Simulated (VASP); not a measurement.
CeNiPO: single point with PBE

Crystal: CeNiPO.

```
CELL_PARAMETERS angstrom
4.16319 0.04344 0.04601
0.04344 4.21378 -0.02430
0.09212 -0.04865 8.20551
ATOMIC_POSITIONS crystal
Ce 0.23550 0.25670 0.15394
Ce 0.73693 0.74259 0.83047
Ni 0.74824 0.28694 0.49796
Ni 0.26233 0.74763 0.49077
O 0.75533 0.24342 0.99154
O 0.24201 0.73559 0.01853
P 0.27366 0.27262 0.62451
P 0.75953 0.75475 0.37388
```

```
Program             : VASP 6.6.1
Task                : single point
Functional          : PBE
Potentials or basis : VASP PAW PBE potentials, release 64 (Ce, Ni, O, P)
Cutoff              : 600 eV
k mesh              : 4 × 4 × 3, shifted
Occupations         : fermi-dirac, width 0.1 eV
Spin                : no spin polarisation
```

| Quantity | Value |
| --- | --- |
| Pressure | -14.2 GPa |
| Largest force | 1.703 eV/Å |
| Band gap on the k mesh | zero (bands 33 and 34 overlap by 0.90 eV) |

Forces in eV/Å, atoms in the order of the input:
```
Ce  -0.011 -0.084 -1.230
Ce   0.148 -0.045  1.696
Ni   0.570 -0.440 -0.004
Ni  -0.179  0.185  0.319
O   -0.258 -0.010 -0.073
O    0.225  0.219 -0.647
P   -0.702 -0.344 -0.048
P    0.206  0.520 -0.013
```

Stress tensor (GPa, compression positive):
```
-14.06  -0.77  -1.63
 -0.77 -16.91  -0.54
 -1.63  -0.54 -11.71
```

Levels at points of the mesh, in eV from the Fermi level:
```csv
k point,band 29,band 30,band 31,band 32,band 33,band 34,band 35,band 36,band 37,band 38
"(0.12, 0.00, 0.00)",-1.33,-0.97,-0.83,0.12,0.24,0.26,0.29,0.30,0.34,0.40
```

Wall time 16 min on 1 thread of Intel(R) Xeon(R) Processor (Emerald Rapids), with other jobs on the host, peak memory 0.41 GiB.

Caveat: the k points lie up to 0.38 Å⁻¹ apart, too coarse for converged energies and pressures of a metal; spin-orbit coupling is left out, which moves the levels of the heavy elements; the run has no spin polarisation; semilocal functionals describe open f shells poorly, which spoils levels, moments and volumes; forces of over 1 eV/Å act on the atoms, so gaps and moduli don't describe the material at rest. With open d or f shells a metallic result of PBE can be an artefact of self-interaction; +U or a hybrid may open a gap.
